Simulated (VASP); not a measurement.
# GaN (Fm-3m) in VASP: notebook, part 2 of 2

VASP 6.6.1. Earlier steps stand in the parts before.

### 3 Single point, PBE-based screened hybrid with 25 % exact exchange

POSCAR reads:

```
GaN
1.0
    0.0000000000      2.1352350000      2.1352350000
    2.1352350000      0.0000000000      2.1352350000
    2.1352350000      2.1352350000      0.0000000000
Ga N
1 1
Direct
    0.0000000000      0.0000000000      0.0000000000
    0.5000000000      0.5000000000      0.5000000000
```

INCAR.step1 reads:

```
SYSTEM = GaN
PREC = Accurate
ENCUT = 520
EDIFF = 1E-5
ISMEAR = -1
SIGMA = 0.05
LREAL = .False.
LASPH = .True.
NELM = 80
ALGO = Normal
ISIF = 2
LWAVE = .True.
LCHARG = .False.
GGA = PE
NBANDS = 16
```

INCAR.step2 reads:

```
SYSTEM = GaN
PREC = Accurate
ENCUT = 520
EDIFF = 1E-7
ISMEAR = -1
SIGMA = 0.05
LREAL = .False.
LASPH = .True.
NELM = 80
ALGO = Normal
ISIF = 2
LWAVE = .False.
LCHARG = .False.
GGA = PE
LHFCALC = .True.
AEXX = 0.25
HFSCREEN = 0.4
PRECFOCK = Normal
ISTART = 1
NBANDS = 16
```

KPOINTS reads:

```
Automatic mesh
0
Gamma
  6 6 6
  0 0 0
```

Potentials or basis: VASP PAW PBE potentials, release 64 (Ga_d, N).

The run is started by

```
> cat potpaw_PBE.64/Ga_d/POTCAR potpaw_PBE.64/N/POTCAR > POTCAR
> cp INCAR.step1 INCAR
> mpirun -np 1 vasp_std > vasp.out
> cp INCAR.step2 INCAR
> mpirun -np 1 vasp_std > vasp.out
```

OUTCAR:

```text
SYSTEM = GaN
   PREC = Accurate
   ENCUT = 520
   EDIFF = 1E-7
   ISMEAR = -1
   LREAL = .False.
   LASPH = .True.
   NELM = 80
   ISIF = 2
   GGA = PE
   LHFCALC = .True.
   AEXX = 0.25
   HFSCREEN = 0.4
   PRECFOCK = Normal
   ISTART = 1

 ion  position               nearest neighbor table
   1  0.000  0.000  0.000-   2 2.14   2 2.14   2 2.14   2 2.14   2 2.14   2 2.14
   2  0.500  0.500  0.500-   1 2.14   1 2.14   1 2.14   1 2.14   1 2.14   1 2.14

  LATTYP: Found a face centered cubic cell.
 ALAT       =     4.2704700000

  Lattice vectors:

 A1 = (   0.0000000000,   2.1352350000,   2.1352350000)
 A2 = (   2.1352350000,   0.0000000000,   2.1352350000)
 A3 = (   2.1352350000,   2.1352350000,   0.0000000000)

Analysis of symmetry for initial positions (statically):
=====================================================================
 Subroutine PRICEL returns:
 Original cell was already a primitive cell.

 Routine SETGRP: Setting up the symmetry group for a
 face centered cubic supercell.

 Subroutine GETGRP returns: Found 48 space group operations
 (whereof 48 operations were pure point group operations)
 out of a pool of 48 trial point group operations.

The static configuration has the point symmetry O_h .

Analysis of symmetry for dynamics (positions and initial velocities):
=====================================================================
 Subroutine PRICEL returns:
 Original cell was already a primitive cell.

 Routine SETGRP: Setting up the symmetry group for a
 face centered cubic supercell.

 Subroutine GETGRP returns: Found 48 space group operations
 (whereof 48 operations were pure point group operations)
 out of a pool of 48 trial point group operations.

The dynamic configuration has the point symmetry O_h .

[... 111 lines left out ...]
  Fermi-wavevector in a.u.,A,eV,Ry     =   1.594814  3.013761 34.605481  2.543431
  Thomas-Fermi vector in A             =   2.692830
   LORBIT       =      0    0 simple, 1 ext, 2 COOP (PROOUT), +10 PAW based schemes
   GGA     = PE    functional components
   LHFCALC =     T    Hartree Fock is set to
   PRECFOCK=normal    Normal, Fast or Accurate (Low or Medium for compatibility)
   ENCUT4O =  -1.0   cutoff for four orbital integrals eV
   NKREDX  =     1    reduce k-point grid by
   NKREDY  =     1    reduce k-point grid by
   NKREDZ  =     1    reduce k-point grid by
   AEXX    =    0.2500 exact exchange contribution
   HFSCREEN=    0.4000 screening length (either q_TF or 0.3 A-1)
   HFSCREENC=   0.4000 screening length for correlation (either q_TF or 0.3 A-1)
   ENCUTFOCK=  -1.0 apply spherical cutoff to Coloumb kernel
   IVDW    =     0    specifies the selected vdW correction
   LEPSILON=     F    determine dielectric tensor
   LRPA    =     F    only Hartree local field effects (RPA)
 non-spin polarized calculation
  energy-cutoff  :      520.00
  volume of cell :       19.47
 maximum number of plane-waves:       544
 NGX is ok and might be reduce to    24

 number of electron      18.0000005 magnetization

 Free energy of the ion-electron system (eV)
  ---------------------------------------------------
  ext. energy  EPLUGINS =         0.00000000
  ---------------------------------------------------
  free energy    TOTEN  =       -13.05902152 eV

  energy without entropy =      -13.05902113  energy(sigma->0) =      -13.05902133

 E-fermi :   7.6692     XC(G=0): -10.8256

 val. band max:        7.0276861899   @ k =  -0.1667   0.1667   0.0000
 cond. band min:       8.2408284280   @ k =   0.5000   0.5000   0.0000
 fundamental gap:      1.2131422381
 Fermi energy:         7.6692137858

 k-point     1 :       0.0000    0.0000    0.0000
  band No.  band energies     occupation
      1     -11.4121      2.00000
      2      -9.1330      2.00000
      3      -9.1330      2.00000
      4      -9.1330      2.00000
      5      -9.0994      2.00000
      6      -9.0994      2.00000
[... 281 lines left out ...]
      3      -9.1096      2.00000
      4      -9.0119      2.00000
      5      -8.8900      2.00000
      6      -5.6976      2.00000
[... 8 lines left out ...]
     15      29.7497      0.00000
     16      35.5343      0.00000

------------------------ aborting loop because EDIFF is reached ----------------------------------------

  FORCE on cell =-STRESS in cart. coord.  units (eV):
  Direction    XX          YY          ZZ          XY          YZ          ZX
  --------------------------------------------------------------------------------------
  -------------------------------------------------------------------------------------
  Total       -0.9233865     -0.9233865     -0.9233865     -0.0000000     -0.0000000      0.0000000
  in kB      -75.9848624    -75.9848624    -75.9848624     -0.0000000     -0.0000000      0.0000000
  external PRESSURE =     -75.9848624 kB  Pullay stress =       0.0000000 kB

 VOLUME and BASIS-vectors are now :
 -----------------------------------------------------------------------------
  energy-cutoff  :      520.00
  volume of cell :       19.47
      direct lattice vectors                 reciprocal lattice vectors
     0.000000000  2.135235000  2.135235000    -0.234166263  0.234166263  0.234166263
     2.135235000  0.000000000  2.135235000     0.234166263 -0.234166263  0.234166263
     2.135235000  2.135235000  0.000000000     0.234166263  0.234166263 -0.234166263

 POSITION                                       TOTAL-FORCE (eV/Angst)
 -----------------------------------------------------------------------------------
      0.00000      0.00000      0.00000         0.000000      0.000000      0.000000
      2.13524      2.13524      2.13524        -0.000000     -0.000000     -0.000000
 -----------------------------------------------------------------------------------
    total drift:                                0.000004      0.000006      0.000006

  FREE ENERGIE OF THE ION-ELECTRON SYSTEM (eV)
  ---------------------------------------------------
  free  energy   TOTEN  =       -13.0590215240 eV

  energy  without entropy=      -13.0590211276  energy(sigma->0) =      -13.05902133
```

It took 45 min on 1 thread of Oxide Virtual Turin-like, shared host; peak memory 0.22 GiB.

Results:

- Free energy: -13.0590 eV
- Pressure: -7.6 GPa
- Band gap on the k mesh: 1.21 eV (least direct gap 3.21 eV)

Caveat: the k points lie up to 0.42 Å⁻¹ apart; the PAW data sets were made with another functional, which shifts forces and pressure a little. A k mesh can miss the band edges.
